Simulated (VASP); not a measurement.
Here is a VASP 6.6.1 calculation.

File INCAR:

```
ALGO = Normal
EDIFF = 1E-6
ENCUT = 410
GGA = PS
GGA_COMPAT = False
ISIF = 2
ISMEAR = -1
LASPH = True
LCHARG = False
LREAL = False
LWAVE = False
NBANDS = 31
NELM = 120
PREC = Accurate
SIGMA = 0.05
```

File KPOINTS:

```
k-points
0
Gamma
  6 6 3
```

The input POSCAR:

```
Si2Ge
1.0
    2.7163950000     -2.7163950000      0.0000000000
    0.0000000000      2.7163950000     -2.7163950000
    5.5277516202      5.5277516202      5.5277516202
Si Ge
4 2
Direct
    0.0000000000      0.0000000000      0.9972630000
    0.0000000000      0.0000000000      0.2424030000
    0.3333330000      0.6666670000      0.3239920000
    0.3333330000      0.6666670000      0.5691320000
    0.6666670000      0.3333330000      0.6553650000
    0.6666670000      0.3333330000      0.9110290000
```

Potentials or basis: VASP PAW PBE potentials, release 64 (Si, Ge_d).

The run is started by

```console
$ cat potpaw_PBE.64/Si/POTCAR potpaw_PBE.64/Ge_d/POTCAR > POTCAR
$ mpirun -np 1 vasp_std > vasp.out
```

Problem. Predict the band gap on the k mesh.

Solution. 0.40 eV (least direct gap 1.36 eV).

Problem. Predict the largest force.

Solution. 0.011 eV/Å.

Problem. What does it give for the pressure?

Solution. 1.9 GPa.

Forces on the atoms (eV/Å):
```
Si  -0.006 -0.006 -0.006
Si   0.000  0.000  0.000
Si   0.000  0.000  0.000
Si   0.006  0.006  0.006
Ge   0.000  0.000  0.000
Ge   0.000  0.000  0.000
```

Caveat: the PAW data sets were made with another functional, which shifts forces and pressure a little. A k mesh can miss the band edges.

The PBEsol single point behind this (6 atoms in its input) took 47 s of wall time on one MPI rank of Intel Xeon 8481C. The host was shared with other jobs, which can slow a run.
